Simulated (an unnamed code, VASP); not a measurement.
# Si40H26C2O9 in VASP and in the unnamed code

```
CELL_PARAMETERS angstrom
7.68059 7.68059 0.00000
-7.68059 7.68059 0.00000
0.00000 0.00000 24.06990
ATOMIC_POSITIONS crystal
Si 0.70381 0.29411 0.35946
Si 0.79652 0.70460 0.36165
Si 0.04088 0.95072 0.36144
Si 0.29472 0.20862 0.36093
Si 0.95420 0.54385 0.36113
Si 0.20353 0.79689 0.35826
Si 0.45460 0.04856 0.36161
Si 0.54305 0.45091 0.35966
Si 0.87018 0.37949 0.30985
Si 0.87930 0.86766 0.30887
Si 0.12771 0.12020 0.31294
Si 0.37991 0.36877 0.30780
Si 0.12050 0.62788 0.31048
Si 0.37130 0.88261 0.31068
Si 0.61938 0.12930 0.30920
Si 0.62878 0.62057 0.31229
Si 0.00035 0.24920 0.25798
Si 0.00094 0.74826 0.24940
Si 0.24866 0.00204 0.25098
Si 0.50077 0.24915 0.24839
Si 0.25025 0.50026 0.25691
Si 0.50041 0.75076 0.25835
Si 0.74993 0.99929 0.25718
Si 0.74852 0.50079 0.25057
Si 0.87520 0.12487 0.19956
Si 0.87438 0.62428 0.19523
Si 0.12554 0.87547 0.19552
Si 0.37404 0.12437 0.19502
Si 0.12473 0.37461 0.19951
Si 0.37561 0.62585 0.19962
Si 0.62479 0.87466 0.19944
Si 0.62548 0.37567 0.19495
Si 0.75000 0.25000 0.14163
Si 0.75000 0.75000 0.14163
Si 0.00000 0.00000 0.14163
Si 0.25000 0.25000 0.14163
Si 0.00000 0.50000 0.14163
Si 0.25000 0.75000 0.14163
Si 0.50000 0.00000 0.14163
Si 0.50000 0.50000 0.14163
H 0.82663 0.32663 0.10386
H 0.67337 0.17337 0.10386
H 0.82663 0.82663 0.10386
H 0.67337 0.67337 0.10386
H 0.07663 0.07663 0.10386
H 0.92337 0.92337 0.10386
H 0.32663 0.32663 0.10386
H 0.17337 0.17337 0.10386
H 0.07663 0.57663 0.10386
H 0.92337 0.42337 0.10386
H 0.32663 0.82663 0.10386
H 0.17337 0.67337 0.10386
H 0.57663 0.07663 0.10386
H 0.42337 0.92337 0.10386
H 0.57663 0.57663 0.10386
H 0.42337 0.42337 0.10386
H 0.79840 0.28866 0.44403
H 0.81304 0.80653 0.44254
H 0.06368 0.95935 0.45201
H 0.31547 0.31461 0.44052
H 0.05614 0.44944 0.43145
H 0.56393 0.05568 0.44122
H 0.54695 0.51640 0.44959
H 0.35073 0.80431 0.54887
H 0.45448 0.79621 0.49147
H 0.36274 0.66552 0.50768
O 0.73287 0.24564 0.42469
O 0.75735 0.74595 0.42647
O 0.99244 0.96921 0.42676
O 0.25287 0.26205 0.42391
O 0.98554 0.50367 0.42721
O 0.25596 0.74685 0.42233
O 0.49758 0.00622 0.42586
O 0.48983 0.47518 0.42479
O 0.21152 0.91161 0.47649
C 0.26902 0.81644 0.46815
C 0.36415 0.76634 0.50724
```

Alike in both runs: task single point; functional PBE; dispersion D3(BJ); k mesh 1 × 1 × 1; occupations gaussian, width 0.03 eV; no spin polarisation.

|  | VASP | unnamed code |
| --- | --- | --- |
| version | VASP 6.6.1 | unnamed code |
| potentials or method | VASP PAW PBE potentials, release 64 (Si, H, O, C) | scalar-relativistic, plane waves, PAW |
| plane-wave cutoff (eV) | 520 | 420 |
| valence electrons in the cell | 248 | 248 |

VASP gave:

* gap on the k mesh at the Fermi level (eV): 1.33
* rms of the force components (eV/Å): 0.100

Q: Estimate the unnamed code's values.

A: gap on the k mesh at the Fermi level (eV): 1.33; rms of the force components (eV/Å): 0.086.

The k mesh is coarse, so the values compare programs but aren't converged.

How long it took:

|  | VASP | unnamed code |
| --- | --- | --- |
| wall time | not given | 54 s |
| run on | 1 core | 8 threads |
| processor | virtual AMD Turin | AMD EPYC (Zen 3) |
| launch command | `mpirun -np 1 vasp_gam > vasp.out` | `dft run input.yaml --threads 8 --pin off --max-ram 15360MiB --backend cpu --events-out ev --progress --plain --runs-dir out` |

Each run was timed once on a shared host, so it is rough. A run may also have computed things that aren't shown. The unnamed code was a development build.
